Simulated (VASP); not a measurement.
# Ni: single point with PBE

The system is Ni.

```
Ni
1.0
     0.00000    2.61471    2.61471
     2.61471    0.00000    2.61471
     2.61471    2.61471    0.00000
Ni
2
Direct
  0.12500 0.12500 0.12500
  0.87500 0.87500 0.87500
```

This cell differs from its parent crystal: volume scaled by 1.08.

```yaml
Program: VASP 6.6.1
Task: single point
Functional: PBE
Potentials_or_basis: VASP PAW PBE potentials, release 64 (Ni)
Cutoff: 520 eV
k_mesh: 12 × 12 × 12
Occupations: fermi-dirac, width 0.1 eV
Spin: no spin polarisation
Dipole_correction: no
Further_INCAR_settings: ALGO = Normal; EDIFF = 1e-06; NBANDS = 17
```

- Pressure: -5.7 GPa
- Band gap on the k mesh: zero (band 10 reaches 3.86 eV, above the bottom of band 11 at 3.60 eV)

Levels at points of the mesh, in eV from the Fermi level:
```tsv
k point	band 8	band 9	band 10	band 11	band 12	band 13
(0.00, 0.00, 0.00)	-0.95	-0.95	-0.09	-0.09	11.23	11.23
(0.50, 0.00, 0.00)	-0.67	-0.67	-0.21	-0.21	0.80	8.25
(0.50, 0.50, 0.00)	-1.15	-0.09	-0.09	1.27	1.27	4.47
```

It took 32 s on 1 thread of Intel(R) Xeon(R) Platinum 8259CL CPU @ 2.50GHz (Skylake/Cascade Lake), on a shared host, peak memory 0.17 GiB.

Caveat: the run has no spin polarisation. Spin polarisation is off, so any magnetic state and its effect on volume and gap are missing.
